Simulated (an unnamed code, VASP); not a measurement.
## NaCl: VASP beside the unnamed code

```xyz
2
Lattice="0.0000 2.7322 2.7322 2.7322 0.0000 2.7322 2.7322 2.7322 0.0000" Properties=species:S:1:pos:R:3 pbc="T T T"
Na    0.0000    0.0000    0.0000
Cl    2.7322    2.7322    2.7322
```

Alike in both runs: functional LDA; k mesh 8 × 8 × 8; no spin polarisation.

The unnamed code relaxed the structure, and its values are those at the end. VASP's run is a single point on that final structure, the one shown.

```csv
,VASP,unnamed code
version,VASP 6.6.1,unnamed code
potentials or method,"VASP PAW LDA potentials, release 64 (Na_pv, Cl)","scalar-relativistic, plane waves, PAW"
plane-wave cutoff (eV),520,420
occupations,"gaussian, width 0.01 eV",fixed
valence electrons in the cell,14,16
```

VASP gave:

| Property | Result |
| --- | --- |
| gap on the k mesh at the Fermi level (eV) | 5.08 |
| least direct gap on the mesh (eV) | 5.08 |
| pressure (GPa) | 0.0 |

Q: What did the unnamed code give for the same quantities?

A: gap on the k mesh at the Fermi level (eV): 5.07; least direct gap on the mesh (eV): 5.07; pressure (GPa): 0.0.

LDA's correlation is that of Perdew and Zunger in VASP and of Perdew and Wang (1992) in the unnamed code. VASP's potentials hold 14 valence electrons a cell and the unnamed code's 16, so a difference there can come from the potentials and not from the codes.

Cost of the runs:

- unnamed code: 2.5 s of wall time on 1 thread of an Arm Neoverse V1, started by `dft run input.yaml --threads 1 --pin off --max-ram 2560MiB --backend cpu --events-out ev --progress --plain --runs-dir out`.

Each run was timed once on a shared host, so it is rough. The unnamed code's time covers its whole relaxation, of 2 steps. The unnamed code was a development build.
